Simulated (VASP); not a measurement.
A run of VASP 6.6.1:

The input INCAR:

```
SYSTEM = AlCu5
PREC = Accurate
ENCUT = 600
EDIFF = 1E-6
ISMEAR = 0
SIGMA = 0.1
LREAL = .FALSE.
LASPH = .TRUE.
NELM = 80
ALGO = Fast
ISIF = 3
LWAVE = .FALSE.
LCHARG = .FALSE.
GGA = PE
IBRION = 2
NSW = 90
EDIFFG = -0.04
```

File KPOINTS:

```
Automatic mesh
0
G
  6 6 2
  0 0 0
```

The input POSCAR:

```
AlCu5
1.0
    2.7711390719      0.0000000000      0.0000000000
    0.0000000000      3.3444061864      0.0000000000
    0.0000000000      0.0000000000      8.0171276263
Al Cu
1 5
Direct
    0.5000000000      0.5000000000      0.5000000000
    0.5000000000      0.5000000000      0.8364114840
    0.0000000000      0.0000000000      0.6707069665
    0.0000000000      0.0000000000      0.3292930335
    0.5000000000      0.5000000000      0.1635885160
    0.0000000000      0.0000000000      0.0000000000
```

Potentials or basis: VASP PAW PBE potentials, release 64 (Al, Cu).

Command:

```sh
$ cat potpaw_PBE.64/Al/POTCAR potpaw_PBE.64/Cu/POTCAR > POTCAR
$ mpirun -np 1 vasp_std > vasp.out
```

Hardware: 1 thread of Intel Xeon 8259CL (shared host).

Q: Estimate the wall time of this run.

A: Run time: 11 min on 1 thread of Intel Xeon 8259CL, on a shared host, peak memory 0.25 GiB. Counts: scf iterations 62, k points 32, ion steps 6.
